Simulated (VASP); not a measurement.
Pd3I: single point with PBE

The system is Pd3I.

```
Pd I
1.0
    -2.14695    2.14695    3.87591
     2.14695   -2.14695    3.87591
     2.14695    2.14695   -3.87591
Pd I
3 1
Direct
  0.75000 0.25000 0.50000
  0.25000 0.75000 0.50000
  0.50000 0.50000 0.00000
  0.00000 0.00000 0.00000
```

```
Program                : VASP 6.6.1
Task                   : single point
Functional             : PBE
Potentials or basis    : VASP PAW PBE potentials, release 64 (Pd, I)
Cutoff                 : 500 eV
k mesh                 : 7 × 7 × 7
Occupations            : fermi-dirac, width 0.15 eV
Spin                   : no spin polarisation
Dipole correction      : no
Further INCAR settings : ALGO = Normal; EDIFF = 1e-06; NBANDS = 26
```

```yaml
Pressure: 0.1 GPa
Band_gap_on_the_k_mesh: zero (an odd number of electrons rules out a gap without spin polarisation)
```

Stress tensor (GPa, compression positive):
```
0.01 0.00 0.00
0.00 0.01 0.00
0.00 0.00 0.37
```

Levels at points of the mesh, in eV from the Fermi level:
```
           k point  band 16  band 17  band 18  band 19  band 20  band 21  band 22  band 23
(0.00, 0.00, 0.00)    -1.15    -0.93    -0.45    -0.03    -0.03     4.81     4.81     5.14
```

It took 63 s on 1 thread of Intel(R) Xeon(R) Processor (Emerald Rapids), on a shared host, peak memory 0.24 GiB.

Caveat: spin-orbit coupling is left out, which moves the levels of the heavy elements.
